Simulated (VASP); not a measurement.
# Cd3O2 (P6/mmm) in VASP: single point with PBE

Aim: the single point of Cd3O2 with PBE.

Everything below comes from runs of VASP 6.6.1. Logs are shortened: lines on timing, memory, paths and dates and some standing lists are left out, and cuts for length are marked.

### 1 The cell of the first run

It takes space group P6/mmm (No. 191, hexagonal). Conventional cell: a = 5.560 Å, b = 5.560 Å, c = 7.986 Å, α = 90.00°, β = 90.00°, γ = 120.00°. Cd (site symmetry 6mm) has 13 Cd at 3.11 to 4.03 Å and 6 O at 3.24 Å within 4.1 Å. Cd (site symmetry -6m2) has 2 O at 2.00 Å within 2.6 Å. Within 2.6 Å of Cd (site symmetry -6m2) lie 2 O at 2.00 Å. O (site symmetry 3m) has 2 Cd at 2.00 Å within 2.6 Å.

The cell was generated, and may not be a known phase.

### 2 Single point, PBE

The input, INCAR:

```
SYSTEM = Cd3O2
PREC = Accurate ; ENCUT = 700
EDIFF = 1E-6 ; ISMEAR = 0
SIGMA = 0.2 ; LREAL = .False.
LASPH = .True. ; NELM = 120
ALGO = Normal ; ISIF = 2
LWAVE = .False. ; LCHARG = .False.
GGA = PE ; NBANDS = 83
GGA_COMPAT = .False.
```

The input, KPOINTS:

```
Automatic mesh
0
Gamma
  4 4 2
  0 0 0
```

The input, POSCAR:

```
Cd3O2
1.0
    5.5604933685      0.0000000000      0.0000000000
   -2.7802466843      4.8155285147      0.0000000000
    0.0000000000      0.0000000000      7.9863398384
Cd O
6 4
Direct
    0.0000000000      0.0000000000      0.3050399623
    0.0000000000      0.0000000000      0.6949600377
    0.3333333333      0.6666666667      0.0000000000
    0.6666666667      0.3333333333      0.0000000000
    0.3333333333      0.6666666667      0.5000000000
    0.6666666667      0.3333333333      0.5000000000
    0.3333333333      0.6666666667      0.2498640848
    0.3333333333      0.6666666667      0.7501359152
    0.6666666667      0.3333333333      0.7501359152
    0.6666666667      0.3333333333      0.2498640848
```

Potentials or basis: VASP PAW PBE potentials, release 64 (Cd_sv_GW, O).

Started as:

```console
$ cat potpaw_PBE.64/Cd_sv_GW/POTCAR potpaw_PBE.64/O/POTCAR > POTCAR
$ mpirun -np 1 vasp_std > vasp.out
```

OUTCAR:

```text
SYSTEM = Cd3O2
   PREC = Accurate
   ENCUT = 700
   EDIFF = 1E-6
   ISMEAR = 0
   LREAL = .False.
   LASPH = .True.
   NELM = 120
   ISIF = 2
   GGA = PE

 ion  position               nearest neighbor table
   1  0.000  0.000  0.305-
   2  0.000  0.000  0.695-
   3  0.333  0.667  0.000-   7 2.00   8 2.00
   4  0.667  0.333  0.000-   9 2.00  10 2.00
   5  0.333  0.667  0.500-   7 2.00   8 2.00
   6  0.667  0.333  0.500-   9 2.00  10 2.00
   7  0.333  0.667  0.250-   3 2.00   5 2.00
   8  0.333  0.667  0.750-   3 2.00   5 2.00
   9  0.667  0.333  0.750-   4 2.00   6 2.00
  10  0.667  0.333  0.250-   4 2.00   6 2.00

  LATTYP: Found a hexagonal cell.
 ALAT       =     5.5604933685
 C/A-ratio  =     1.4362646098

  Lattice vectors:

 A1 = (   5.5604933685,   0.0000000000,   0.0000000000)
 A2 = (  -2.7802466843,   4.8155285147,   0.0000000000)
 A3 = (   0.0000000000,   0.0000000000,   7.9863398384)

Analysis of symmetry for initial positions (statically):
=====================================================================
 Subroutine PRICEL returns:
 Original cell was already a primitive cell.

 Routine SETGRP: Setting up the symmetry group for a
 hexagonal supercell.

 Subroutine GETGRP returns: Found 24 space group operations
 (whereof 24 operations were pure point group operations)
 out of a pool of 24 trial point group operations.

The static configuration has the point symmetry D_6h.

Analysis of symmetry for dynamics (positions and initial velocities):
=====================================================================
 Subroutine PRICEL returns:
 Original cell was already a primitive cell.

 Routine SETGRP: Setting up the symmetry group for a
 hexagonal supercell.

 Subroutine GETGRP returns: Found 24 space group operations
 (whereof 24 operations were pure point group operations)
 out of a pool of 24 trial point group operations.

The dynamic configuration has the point symmetry D_6h.

 Subroutine INISYM returns: Found 24 space group operations
 (whereof 24 operations are pure point group operations),
 and found     1 'primitive' translations

----------------------------------------------------------------------------------------

                                     Primitive cell

  volume of cell :     213.8479

  direct lattice vectors                    reciprocal lattice vectors
     5.560493369  0.000000000  0.000000000     0.179840157  0.103830763  0.000000000
    -2.780246684  4.815528515  0.000000000     0.000000000  0.207661526  0.000000000
     0.000000000  0.000000000  7.986339838     0.000000000  0.000000000  0.125213805

  length of vectors
     5.560493369  5.560493369  7.986339838     0.207661526  0.207661526  0.125213805

  position of ions in fractional coordinates (direct lattice)
     0.000000000  0.000000000  0.305039962
     0.000000000  0.000000000  0.694960038
     0.333333333  0.666666667  0.000000000
     0.666666667  0.333333333  0.000000000
     0.333333333  0.666666667  0.500000000
     0.666666667  0.333333333  0.500000000
     0.333333333  0.666666667  0.249864085
     0.333333333  0.666666667  0.750135915
     0.666666667  0.333333333  0.750135915
     0.666666667  0.333333333  0.249864085

  ion indices of the primitive-cell ions
   primitive index   ion index
                 1           1
                 2           2
                 3           3
                 4           4
                 5           5
                 6           6
                 7           7
                 8           8
                 9           9
                10          10

----------------------------------------------------------------------------------------

 KPOINTS: Automatic mesh

Automatic generation of k-mesh.
 Grid dimensions read from file:
 generate k-points for:    4    4    2

 Generating k-lattice:

  Cartesian coordinates                     Fractional coordinates (reciprocal lattice)
     0.044960039  0.025957691  0.000000000     0.250000000  0.000000000  0.000000000
     0.000000000  0.051915382  0.000000000     0.000000000  0.250000000  0.000000000
     0.000000000  0.000000000  0.062606903     0.000000000  0.000000000  0.500000000

  Length of vectors
     0.051915382  0.051915382  0.062606903

  Shift w.r.t. Gamma in fractional coordinates (k-lattice)
     0.000000000  0.000000000  0.000000000

 Subroutine IBZKPT returns following result:
 ===========================================

 Found      8 irreducible k-points:

 Following reciprocal coordinates:
            Coordinates               Weight
  0.000000  0.000000  0.000000      1.000000
  0.250000  0.000000  0.000000      6.000000
  0.500000  0.000000  0.000000      3.000000
  0.250000  0.250000  0.000000      6.000000
  0.000000  0.000000  0.500000      1.000000
  0.250000  0.000000  0.500000      6.000000
  0.500000  0.000000  0.500000      3.000000
  0.250000  0.250000  0.500000      6.000000
   k-points           NKPTS =      8   k-points in BZ     NKDIM =      8   number of bands    NBANDS=     83
   number of dos      NEDOS =    301   number of ions     NIONS =     10
   total plane-waves  NPLWV = 161280
   dimension x,y,z NGX =    48 NGY =   48 NGZ =   70
   dimension x,y,z NGXF=    96 NGYF=   96 NGZF=  140
   ions per type =               6   4
   NGX,Y,Z   is equivalent  to a cutoff of  14.35, 14.35, 14.57 a.u.
   NGXF,Y,Z  is equivalent  to a cutoff of  28.70, 28.70, 29.14 a.u.
 SYSTEM =  Cd3O2
   PREC   = accura    normal or accurate (medium, high low for compatibility)
   ISTART =      0    job   : 0-new  1-cont  2-samecut
   ICHARG =      2    charge: 1-file 2-atom 10-const
   ISPIN  =      1    spin polarized calculation?
   LNONCOLLINEAR =      F non collinear calculations
   LSORBIT =      F    spin-orbit coupling
   LASPH  =      T    aspherical Exc in radial PAW
   ENCUT  =  700.0 eV  51.45 Ry    7.17 a.u.  12.00 12.00 17.23*2*pi/ulx,y,z
   NELM   =    120;   NELMIN=  2; NELMDL= -5     # of ELM steps
   EDIFF  = 0.1E-05   stopping-criterion for ELM
   LREAL  =      F    real-space projection
   EDIFFG = 0.1E-04   stopping-criterion for IOM
   NSW    =      0    number of steps for IOM
   IBRION =     -1    ionic relax: 0-MD 1-quasi-New 2-CG
   NFREE  =      0    steps in history (QN), initial steepest desc. (CG)
   ISIF   =      2    stress and relaxation
   ISYM   =      2    0-nonsym 1-usesym 2-fastsym
   POTIM  = 0.5000    time-step for ionic-motion
   TEBEG  =    0.0;   TEEND  =   0.0 temperature during run
   PSTRESS=    0.0 pullay stress
   NELECT =     144.0000    total number of electrons
   NUPDOWN=      -1.0000    fix difference up-down
   EMIN   =  10.00;   EMAX   =-10.00  energy-range for DOS
   EFERMI =   0.00;   METHOD = LEGACY
   ISMEAR =     0;   SIGMA  =   0.20  broadening in eV -4-tet -1-fermi 0-gaus
   EFERMI_NEDOS =   21; number of points for ismear=-14 and -15
   IALGO  =     38    algorithm
   IMIX   =      4    mixing-type and parameters
     AMIX     =   0.40;   BMIX     =  1.00
     AMIX_MAG =   1.60;   BMIX_MAG =  1.00
  volume/ion in A,a.u.               =      21.38       144.31
  Fermi-wavevector in a.u.,A,eV,Ry     =   1.434919  2.711603 28.014284  2.058992
  Thomas-Fermi vector in A             =   2.554274
   LORBIT       =      0    0 simple, 1 ext, 2 COOP (PROOUT), +10 PAW based schemes
   GGA     = PE    functional components
   LHFCALC =     F    Hartree Fock is set to
   AEXX    =    0.0000 exact exchange contribution
   IVDW    =     0    specifies the selected vdW correction
   LEPSILON=     F    determine dielectric tensor
   LRPA    =     F    only Hartree local field effects (RPA)
 non-spin polarized calculation
 Gauss-broadening in eV      SIGMA  =   0.20
  energy-cutoff  :      700.00
  volume of cell :      213.85
 maximum number of plane-waves:      9006
 NGX is ok and might be reduce to    48

 number of electron     143.9999968 magnetization

 Free energy of the ion-electron system (eV)
  ---------------------------------------------------
  ext. energy  EPLUGINS =         0.00000000
  ---------------------------------------------------
  free energy    TOTEN  =       -26.44630695 eV

  energy without entropy =      -26.38775894  energy(sigma->0) =      -26.41703295

 E-fermi :   2.9397     XC(G=0):  -9.5665

 val. band max:        2.8493525087   @ k =   0.5000   0.0000   0.5000
 cond. band min:       2.9495048654   @ k =   0.2500   0.0000   0.0000
 fundamental gap:      0.1001523567
 Fermi energy:         2.9396573184

 k-point     1 :       0.0000    0.0000    0.0000
  band No.  band energies     occupation
      1     -99.6307      2.00000
      2     -99.6299      2.00000
      3     -99.6082      2.00000
      4     -99.6074      2.00000
      5     -99.4261      2.00000
      6     -99.4256      2.00000
[... 75 lines left out ...]
     82       8.0921      0.00000
     83       8.1625      0.00000

 k-point     2 :       0.2500    0.0000    0.0000
  band No.  band energies     occupation
      1     -99.6306      2.00000
      2     -99.6300      2.00000
      3     -99.6081      2.00000
      4     -99.6075      2.00000
      5     -99.4261      2.00000
      6     -99.4256      2.00000
[... 75 lines left out ...]
     82       8.0724      0.00000
     83       8.5660      0.00000

 k-point     3 :       0.5000    0.0000    0.0000
  band No.  band energies     occupation
      1     -99.6304      2.00000
      2     -99.6302      2.00000
      3     -99.6080      2.00000
      4     -99.6077      2.00000
      5     -99.4261      2.00000
      6     -99.4256      2.00000
[... 75 lines left out ...]
     82       9.2453      0.00000
     83       9.6311      0.00000

 k-point     4 :       0.2500    0.2500    0.0000
  band No.  band energies     occupation
      1     -99.6304      2.00000
      2     -99.6302      2.00000
      3     -99.6080      2.00000
      4     -99.6077      2.00000
      5     -99.4261      2.00000
      6     -99.4256      2.00000
[... 75 lines left out ...]
     82       8.2704      0.00000
     83       9.4203      0.00000

 k-point     5 :       0.0000    0.0000    0.5000
  band No.  band energies     occupation
      1     -99.6307      2.00000
      2     -99.6299      2.00000
      3     -99.6082      2.00000
      4     -99.6074      2.00000
      5     -99.4261      2.00000
      6     -99.4256      2.00000
[... 75 lines left out ...]
     82       7.2948      0.00000
     83       7.2948      0.00000

 k-point     6 :       0.2500    0.0000    0.5000
  band No.  band energies     occupation
      1     -99.6306      2.00000
      2     -99.6300      2.00000
      3     -99.6081      2.00000
      4     -99.6075      2.00000
      5     -99.4261      2.00000
      6     -99.4256      2.00000
[... 75 lines left out ...]
     82       8.1519      0.00000
     83       8.2979      0.00000

 k-point     7 :       0.5000    0.0000    0.5000
  band No.  band energies     occupation
      1     -99.6304      2.00000
      2     -99.6302      2.00000
      3     -99.6080      2.00000
      4     -99.6077      2.00000
      5     -99.4261      2.00000
      6     -99.4256      2.00000
[... 75 lines left out ...]
     82       8.8755      0.00000
     83       8.9291      0.00000

 k-point     8 :       0.2500    0.2500    0.5000
  band No.  band energies     occupation
      1     -99.6304      2.00000
      2     -99.6302      2.00000
      3     -99.6080      2.00000
      4     -99.6077      2.00000
      5     -99.4261      2.00000
      6     -99.4256      2.00000
[... 75 lines left out ...]
     82       8.5559      0.00000
     83       8.9863      0.00000

------------------------ aborting loop because EDIFF is reached ----------------------------------------

  FORCE on cell =-STRESS in cart. coord.  units (eV):
  Direction    XX          YY          ZZ          XY          YZ          ZX
  --------------------------------------------------------------------------------------
  -------------------------------------------------------------------------------------
  Total       -0.1159794     -0.1159794     -0.4891096      0.0000000      0.0000000      0.0000000
  in kB       -0.8689328     -0.8689328     -3.6644743      0.0000000      0.0000000      0.0000000
  external PRESSURE =      -1.8007800 kB  Pullay stress =       0.0000000 kB

 VOLUME and BASIS-vectors are now :
 -----------------------------------------------------------------------------
  energy-cutoff  :      700.00
  volume of cell :      213.85
      direct lattice vectors                 reciprocal lattice vectors
     5.560493369  0.000000000  0.000000000     0.179840157  0.103830763  0.000000000
    -2.780246684  4.815528515  0.000000000     0.000000000  0.207661526  0.000000000
     0.000000000  0.000000000  7.986339838     0.000000000  0.000000000  0.125213805

 POSITION                                       TOTAL-FORCE (eV/Angst)
 -----------------------------------------------------------------------------------
      0.00000      0.00000      2.43615        -0.000000     -0.000000      0.071032
      0.00000      0.00000      5.55019         0.000000     -0.000000     -0.071032
     -0.00000      3.21035      0.00000         0.000000      0.000000     -0.000000
      2.78025      1.60518      0.00000        -0.000000      0.000000     -0.000000
     -0.00000      3.21035      3.99317         0.000000     -0.000000     -0.000000
      2.78025      1.60518      3.99317        -0.000000      0.000000     -0.000000
     -0.00000      3.21035      1.99550         0.000000      0.000000     -0.067961
     -0.00000      3.21035      5.99084         0.000000     -0.000000      0.067961
      2.78025      1.60518      5.99084         0.000000     -0.000000      0.067961
      2.78025      1.60518      1.99550        -0.000000     -0.000000     -0.067961
 -----------------------------------------------------------------------------------
    total drift:                               -0.000000      0.000000      0.000000

  FREE ENERGIE OF THE ION-ELECTRON SYSTEM (eV)
  ---------------------------------------------------
  free  energy   TOTEN  =       -26.4463069548 eV

  energy  without entropy=      -26.3877589389  energy(sigma->0) =      -26.41703295
```

Wall time 4.7 min (1 thread of AMD EPYC 7R13 (Zen 3), shared host); peak memory 0.46 GiB.

What came out:

| Property | Result |
| --- | --- |
| Free energy | -26.4463 eV |
| Pressure | -0.2 GPa |
| Largest force | 0.071 eV/Å |
| Band gap on the k mesh | 0.10 eV (least direct gap 0.12 eV) |

Forces in eV/Å, atoms in the order of the input:
```
Cd   0.000  0.000  0.071
Cd   0.000  0.000 -0.071
Cd   0.000  0.000  0.000
Cd   0.000  0.000  0.000
Cd   0.000  0.000  0.000
Cd   0.000  0.000  0.000
O    0.000  0.000 -0.068
O    0.000  0.000  0.068
O    0.000  0.000  0.068
O    0.000  0.000 -0.068
```

Stress tensor (GPa, compression positive):
```
-0.09  0.00  0.00
 0.00 -0.09  0.00
 0.00  0.00 -0.37
```

A k mesh can miss the band edges.
